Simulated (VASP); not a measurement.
# Hf16SiO32 (a cell with a defect) in VASP: further runs

The runs below take Hf16SiO32 (a cell with a defect) through single point, with PBE.

Program: VASP 6.6.1. These are calculated values, not measurements. Logs are shortened: lines on timing, memory, paths and dates and some standing lists are left out, and cuts for length are marked.

## (1) The cell of the first run

The cell holds a defect, 49 atoms: a = 8.810 Å, b = 8.810 Å, c = 8.810 Å, α = 107.34°, β = 110.77°, γ = 110.33°.

## (2) Single point, PBE, collinear spin, zero start

INCAR

```
PREC     = Accurate       # precision mode
ENCUT    = 520            # plane-wave cutoff, eV
EDIFF    = 1E-7           # SCF threshold, eV
ISMEAR   = 0              # smearing method
SIGMA    = 0.05           # smearing width, eV
LREAL    = Auto         
LASPH    = True           # aspherical terms in the spheres
NELM     = 150            # most SCF steps
ALGO     = Normal         # electronic algorithm
ISIF     = 2              # what is computed and relaxed
LWAVE    = False          # write WAVECAR
LCHARG   = False          # write CHGCAR
ISPIN    = 2              # spin polarisation
MAGMOM   = 0 0 0 0 0 0 0 0 0 0 0 0 0 0 0 0 0 0 0 0 0 0 0 0 0 0 0 0 0 0 0 0 0 0 0 0 0 0 0 0 0 0 0 0 0 0 0 0 0 # initial moments
LORBIT   = 11             # projections on sites
LMAXMIX  = 4              # l up to which the mixer works
GGA      = PE             # functional
NBANDS   = 212            # bands
LUSENCCL = False
```

KPOINTS

```
regular mesh
0
Gamma
  2 2 2
```

POSCAR

```
Hf16SiO32
1.0
   -5.2194630000      5.0047640000      5.0326850000
    5.2194630000     -5.0047640000      5.0326850000
    5.2194630000      5.0047640000     -5.0326850000
Hf O Si
16 32 1
Direct
    0.2688782879      0.1463347392      0.1499219157
    0.7609318860      0.6326770429      0.1629227863
    0.7438509180      0.1402451060      0.6560751523
    0.2531196253      0.6343010230      0.6495151466
    0.0376226191      0.1229844127      0.3626434520
    0.5076048915      0.6065658132      0.3704206325
    0.5052646416      0.1026157534      0.8682983926
    0.0083538512      0.6003450957      0.8705492727
    0.9951227303      0.3955396875      0.1345265621
    0.4687486925      0.8813349075      0.1278362662
    0.4960013170      0.3966167969      0.6373935467
    0.9817622642      0.8688922151      0.6324785437
    0.7448496012      0.3471736233      0.3509012787
    0.2346358674      0.8520719444      0.3476732229
    0.2448572570      0.3538357664      0.8545213120
    0.7380575837      0.8552653911      0.8637582538
    0.2255458330      0.3678806152      0.2276721258
    0.7465283495      0.9085200193      0.1973789406
    0.7260618399      0.3745121753      0.7341310907
    0.2237262364      0.8670054927      0.7269013531
    0.9923756395      0.0109027413      0.0991591252
    0.4774086764      0.4947562789      0.1045630099
    0.4716359213     -0.0097373648      0.6008573485
    0.9777202318      0.4875627597      0.6099357145
    0.4769390643      0.1158697487      0.0965016120
    0.9700220149      0.6172120868      0.0971427108
    0.9422857039      0.0986106055      0.5629305010
    0.4748855236      0.6190428282      0.6003344026
    0.7245020836      0.3719930662      0.1043297323
    0.2208854239      0.8771819316      0.1037500848
    0.2301607304      0.3744453179      0.6129826325
    0.7366149711      0.8833712115      0.6306976560
    0.2874148639      0.1323125864      0.4033722962
    0.7914783918      0.6052722823      0.4120766868
    0.7679609755      0.1286593578      0.9093705892
    0.2713242667      0.6215304438      0.9035273798
    0.5241991308      0.3770041573      0.3940382348
    0.0255940937      0.8768177869      0.3916128064
    0.0172211969      0.3571543511      0.8866609696
    0.5117996990      0.8620455817      0.8879905900
    0.6270150329      0.1316604642      0.3986510061
    0.1392726676      0.6236654578      0.4008753503
    0.1500130187      0.1211757116      0.8889747768
    0.6450203338      0.6206743555      0.9057029893
    0.9191776976      0.2652709227      0.2847386845
    0.3398095108      0.7012551048      0.2441389732
    0.3976675903      0.2459494777      0.7711294090
    0.8906160798      0.7380014169      0.7766375517
    0.7342656122      0.8972563708      0.3828830981
```

Potentials or basis: VASP PAW PBE potentials, release 64 (Hf_pv, O, Si).

Launch:

```sh
> cat potpaw_PBE.64/Hf_pv/POTCAR potpaw_PBE.64/O/POTCAR potpaw_PBE.64/Si/POTCAR > POTCAR
> mpirun -np 1 vasp_std > vasp.out
```

OUTCAR:

```text
PREC = Accurate
   ENCUT = 520
   EDIFF = 1E-7
   ISMEAR = 0
   LREAL = Auto
   LASPH = True
   NELM = 150
   ISIF = 2
   ISPIN = 2
   LORBIT = 11
   GGA = PE

 ion  position               nearest neighbor table
   1  0.269  0.146  0.150-  43 2.06  17 2.08  21 2.11  25 2.13  30 2.14  37 2.15  33 2.22   5 3.22
                             6 3.33  10 3.38  13 3.40  14 3.52  11 3.54  15 3.59  12 3.75  16 3.78
   2  0.761  0.633  0.163-  29 2.08  44 2.08  22 2.14  26 2.15  38 2.17  34 2.21  18 2.41  49 2.69
                             6 3.34  13 3.39  14 3.39  12 3.40   9 3.43   5 3.58  15 3.69  16 3.72
   3  0.744  0.140  0.656-  19 2.05  23 2.08  41 2.10  39 2.14  32 2.18  35 2.20  27 2.27  49 2.65
                             7 3.27   8 3.34   9 3.46  16 3.52  15 3.59  14 3.64  11 3.65  13 3.67
   4  0.253  0.634  0.650-  42 2.02  20 2.10  40 2.13  31 2.14  24 2.15  28 2.18  36 2.23   8 3.38
                             7 3.40  16 3.45  15 3.46  10 3.48  11 3.48  13 3.63  12 3.66  14 3.71
   5  0.038  0.123  0.363-  45 2.01  21 2.06  33 2.07  31 2.12  18 2.15  38 2.23  27 2.24  49 2.83
                             1 3.22  11 3.29  14 3.40  15 3.58   2 3.58   9 3.59  16 3.62  13 3.75
   6  0.508  0.607  0.370-  46 2.09  28 2.12  22 2.13  37 2.14  17 2.18  32 2.29  34 2.40  49 2.59
                             1 3.33   2 3.34  12 3.38  11 3.41  16 3.58  13 3.60   9 3.66  10 3.70
   7  0.505  0.103  0.868-  47 2.03  25 2.09  35 2.13  23 2.13  20 2.17  29 2.17  40 2.20   3 3.27
                             4 3.40  10 3.45  16 3.47  13 3.49   9 3.50  15 3.70  12 3.73  11 3.74
   8  0.008  0.600  0.871-  48 2.02  24 2.08  26 2.11  19 2.15  36 2.16  30 2.19  39 2.22  10 3.30
                             3 3.34   9 3.35   4 3.38  14 3.46  15 3.50  12 3.61  11 3.66  13 3.76
   9  0.995  0.396  0.135-  17 2.03  42 2.11  45 2.13  26 2.15  35 2.15  39 2.20  29 2.23  46 2.85
[... 35 lines left out ...]
  37  0.524  0.377  0.394-   6 2.14   1 2.15  13 2.19  11 2.21
  38  0.026  0.877  0.392-  14 2.08   2 2.17   5 2.23  12 2.30
  39  0.017  0.357  0.887-  15 2.13   3 2.14   9 2.20   8 2.22
  40  0.512  0.862  0.888-  16 2.10   4 2.13   7 2.20  10 2.24
  41  0.627  0.132  0.399-  13 2.07   3 2.10  10 2.21  49 2.54
  42  0.139  0.624  0.401-   4 2.02   9 2.11  14 2.15
  43  0.150  0.121  0.889-   1 2.06  15 2.09  12 2.14
  44  0.645  0.621  0.906-   2 2.08  11 2.10  16 2.14
  45  0.919  0.265  0.285-   5 2.01  13 2.09   9 2.13
  46  0.340  0.701  0.244-  14 2.05   6 2.09  10 2.32   9 2.85
  47  0.398  0.246  0.771-   7 2.03  15 2.10  11 2.18
  48  0.891  0.738  0.777-   8 2.02  12 2.13  16 2.16
  49  0.734  0.897  0.383-  18 1.70  27 1.74  32 2.22  10 2.53  41 2.54   6 2.59  12 2.64   3 2.65
                             2 2.69   5 2.83

  LATTYP: Found a body centered orthorhombic cell.
 ALAT       =    10.0095280000
 B/A-ratio  =     1.0055788844
 C/A-ratio  =     1.0428989259

  Lattice vectors:

 A1 = (  -5.2194630000,  -5.0047640000,  -5.0326850000)
 A2 = (  -5.2194630000,   5.0047640000,   5.0326850000)
 A3 = (   5.2194630000,   5.0047640000,  -5.0326850000)

Analysis of symmetry for initial positions (statically):
=====================================================================
 Subroutine PRICEL returns:
 Original cell was already a primitive cell.

 Routine SETGRP: Setting up the symmetry group for a
 body centered orthorhombic supercell.

 Subroutine GETGRP returns: Found  1 space group operations
 (whereof  1 operations were pure point group operations)
 out of a pool of  8 trial point group operations.

The static configuration has the point symmetry C_1 .

Analysis of symmetry for dynamics (positions and initial velocities):
=====================================================================
 Subroutine PRICEL returns:
 Original cell was already a primitive cell.

 Routine SETGRP: Setting up the symmetry group for a
 body centered orthorhombic supercell.

 Subroutine GETGRP returns: Found  1 space group operations
 (whereof  1 operations were pure point group operations)
 out of a pool of  8 trial point group operations.

The dynamic configuration has the point symmetry C_1 .

Analysis of structural, dynamic, and magnetic symmetry:
=====================================================================
 Subroutine PRICEL returns:
 Original cell was already a primitive cell.

 Routine SETGRP: Setting up the symmetry group for a
 body centered orthorhombic supercell.

 Subroutine GETGRP returns: Found  1 space group operations
 (whereof  1 operations were pure point group operations)
 out of a pool of  8 trial point group operations.
[... 184 lines left out ...]
   ISIF   =      2    stress and relaxation
   ISYM   =      2    0-nonsym 1-usesym 2-fastsym
   POTIM  = 0.5000    time-step for ionic-motion
   TEBEG  =    0.0;   TEEND  =   0.0 temperature during run
   PSTRESS=    0.0 pullay stress
   NELECT =     356.0000    total number of electrons
   NUPDOWN=      -1.0000    fix difference up-down
   EMIN   =  10.00;   EMAX   =-10.00  energy-range for DOS
   EFERMI =   0.00;   METHOD = LEGACY
   ISMEAR =     0;   SIGMA  =   0.05  broadening in eV -4-tet -1-fermi 0-gaus
   EFERMI_NEDOS =   21; number of points for ismear=-14 and -15
   IALGO  =     38    algorithm
   IMIX   =      4    mixing-type and parameters
     AMIX     =   0.40;   BMIX     =  1.00
     AMIX_MAG =   1.60;   BMIX_MAG =  1.00
  volume/ion in A,a.u.               =      10.73        72.42
  Fermi-wavevector in a.u.,A,eV,Ry     =   1.437480  2.716443 28.114377  2.066348
  Thomas-Fermi vector in A             =   2.556553
   LORBIT       =     11    0 simple, 1 ext, 2 COOP (PROOUT), +10 PAW based schemes
   GGA     = PE    functional components
   LHFCALC =     F    Hartree Fock is set to
   AEXX    =    0.0000 exact exchange contribution
   IVDW    =     0    specifies the selected vdW correction
   LEPSILON=     F    determine dielectric tensor
   LRPA    =     F    only Hartree local field effects (RPA)
 spin polarized calculation
 Gauss-broadening in eV      SIGMA  =   0.05
  energy-cutoff  :      520.00
  volume of cell :      525.86
 maximum number of plane-waves:     14202
 NGX is ok and might be reduce to    70
   NGX = 33   NGY = 33   NGZ = 33

 number of electron     355.9999995 magnetization      -0.0000000

 number of electron     355.9999995 magnetization       0.0000000

 Free energy of the ion-electron system (eV)
  ---------------------------------------------------
  ext. energy  EPLUGINS =         0.00000000
  ---------------------------------------------------
  free energy    TOTEN  =      -485.18385351 eV

  energy without entropy =     -485.18385351  energy(sigma->0) =     -485.18385351

 E-fermi :   6.7892     XC(G=0): -11.9356

 val. band max:        6.5199386474   @ k =   0.0000   0.0000   0.5000
 cond. band min:       8.1029477345   @ k =   0.5000   0.5000   0.5000
 fundamental gap:      1.5830090871
 Fermi energy:         6.7892111027

 spin component 1

 k-point     1 :       0.0000    0.0000    0.0000
  band No.  band energies     occupation
      1     -25.6717      1.00000
      2     -25.6471      1.00000
      3     -25.5739      1.00000
      4     -25.5343      1.00000
      5     -25.5149      1.00000
      6     -25.4914      1.00000
[... 1533 lines left out ...]
    189       9.1857      0.00000
    190       9.2424      0.00000
 Fermi energy:         6.7892111027

 spin component 2

 k-point     1 :       0.0000    0.0000    0.0000
  band No.  band energies     occupation
      1     -25.6717      1.00000
      2     -25.6471      1.00000
      3     -25.5739      1.00000
      4     -25.5343      1.00000
      5     -25.5148      1.00000
      6     -25.4914      1.00000
[... 1533 lines left out ...]
    189       9.1857      0.00000
    190       9.2424      0.00000
 [bands above 190 left out]

------------------------ aborting loop because EDIFF is reached ----------------------------------------

  FORCE on cell =-STRESS in cart. coord.  units (eV):
  Direction    XX          YY          ZZ          XY          YZ          ZX
  --------------------------------------------------------------------------------------
  -------------------------------------------------------------------------------------
  Total       34.0585481     34.8345428     35.2993258    -10.9470951      2.3146383     -0.5495605
  in kB      103.7689796    106.1332666    107.5493593    -33.3534151      7.0521988     -1.6743913
  external PRESSURE =     105.8172018 kB  Pullay stress =       0.0000000 kB

 VOLUME and BASIS-vectors are now :
 -----------------------------------------------------------------------------
  energy-cutoff  :      520.00
  volume of cell :      525.86
      direct lattice vectors                 reciprocal lattice vectors
    -5.219463000  5.004764000  5.032685000     0.000000000  0.099904811  0.099350545
     5.219463000 -5.004764000  5.032685000     0.095795295  0.000000000  0.099350545
     5.219463000  5.004764000 -5.032685000     0.095795295  0.099904811  0.000000000

 POSITION                                       TOTAL-FORCE (eV/Angst)
 -----------------------------------------------------------------------------------
      0.14290      1.36363      1.33513         0.047029      0.006221     -0.058910
      0.18095      1.45728      6.19366        -0.061220      0.042701     -0.055888
      0.27386      6.30441      1.14756         0.093900      0.020581     -0.046422
      5.37968      1.34295      1.19730         0.046743      0.013880     -0.032957
      2.33835      1.38773     -1.01679        -0.047125     -0.039438     -0.011393
      2.44992      1.35859      3.74306        -0.065562     -0.007730     -0.120065
[... 41 lines left out ...]
      3.25706      4.65069      4.28775         0.020315      0.024082      0.032146
      2.84917      1.10051      6.28401        -0.000191      0.007001     -0.079219
 -----------------------------------------------------------------------------------
    total drift:                                0.000935     -0.005671     -0.015953

  FREE ENERGIE OF THE ION-ELECTRON SYSTEM (eV)
  ---------------------------------------------------
  free  energy   TOTEN  =      -485.1838535139 eV

  energy  without entropy=     -485.1838535139  energy(sigma->0) =     -485.18385351

 total charge

# of ion       s       p       d       tot
------------------------------------------
    1        0.319   6.649   1.511   8.478
    2        0.305   6.595   1.517   8.417
    3        0.318   6.645   1.554   8.517
    4        0.317   6.636   1.495   8.448
    5        0.326   6.677   1.577   8.581
    6        0.303   6.599   1.497   8.400
[... 41 lines left out ...]
   48        1.561   3.542   0.000   5.104
   49        0.799   1.038   0.000   1.837
--------------------------------------------------
tot         55.854 221.075  24.259 301.187

 magnetization (x)

# of ion       s       p       d       tot
------------------------------------------
    1        0.000   0.000  -0.000   0.000
    2        0.000   0.000   0.000   0.000
    3       -0.000  -0.000  -0.000  -0.000
    4        0.000   0.000   0.000   0.000
    5       -0.000  -0.000  -0.000  -0.000
    6       -0.000   0.000  -0.000  -0.000
[... 41 lines left out ...]
   48       -0.000  -0.000   0.000  -0.000
   49        0.000   0.000   0.000   0.000
--------------------------------------------------
tot         -0.000  -0.000  -0.000  -0.000
```

Wall time 12 min (1 × NVIDIA H100 80GB with 1 thread of AMD EPYC 7R13 (Zen 3), shared host); peak memory 2.4 GiB.

What came out:

```
Free energy                                           : -485.1839 eV
Pressure                                              : 10.6 GPa
Largest force                                         : 0.137 eV/Å
Band gap on the k mesh                                : 1.58 eV
Net moment                                            : 0.00 μB per cell
Valence electrons inside the program's atomic spheres : Hf 8.48, 8.42, 8.52, 8.45, 8.58, 8.40, 8.46, 8.47, 8.55, 8.50, 8.41, 8.39 (each value once); O 5.11, 5.15, 5.13, 5.12, 5.14, 5.09, 5.10, 5.08 (each value once); Si 1.84
```

Forces in eV/Å, atoms in the order of the input:
```
Hf   0.047  0.006 -0.059
Hf  -0.061  0.043 -0.056
Hf   0.094  0.021 -0.046
Hf   0.047  0.014 -0.033
Hf  -0.047 -0.039 -0.011
Hf  -0.066 -0.008 -0.120
Hf  -0.037  0.029 -0.044
Hf  -0.041 -0.009 -0.045
Hf   0.052  0.008 -0.063
Hf   0.022 -0.106 -0.009
Hf   0.029  0.000 -0.042
Hf   0.010  0.034 -0.081
Hf   0.020 -0.025 -0.005
Hf  -0.049 -0.019 -0.069
Hf  -0.018  0.017 -0.007
Hf  -0.039 -0.022 -0.022
O   -0.035 -0.023  0.023
O   -0.016 -0.013  0.048
O   -0.050 -0.022  0.013
O   -0.039 -0.012  0.009
O    0.044  0.005  0.011
O    0.036 -0.009  0.030
O    0.029 -0.022  0.044
O    0.044 -0.020  0.029
O    0.005  0.025  0.013
O   -0.004  0.049  0.016
O    0.029  0.043  0.049
O   -0.007  0.045  0.008
O    0.017  0.029  0.026
O   -0.022  0.058  0.029
O   -0.016  0.023  0.020
O   -0.001  0.033  0.017
O    0.030 -0.060 -0.001
O   -0.006 -0.018  0.048
O    0.007 -0.052  0.024
O    0.022 -0.029  0.017
O   -0.008 -0.040  0.009
O   -0.037 -0.036  0.021
O    0.013 -0.033  0.020
O   -0.019 -0.039  0.032
O   -0.048  0.032  0.048
O   -0.048  0.017  0.030
O   -0.016  0.012  0.036
O   -0.026  0.005  0.033
O    0.019  0.015  0.015
O    0.076  0.045  0.032
O    0.043  0.017  0.010
O    0.020  0.024  0.032
Si   0.000  0.007 -0.079
```

Caveat: the k points lie up to 0.43 Å⁻¹ apart; spin-orbit coupling is left out, which moves the levels of the heavy elements.

(Part 1 of 3 ends here.)
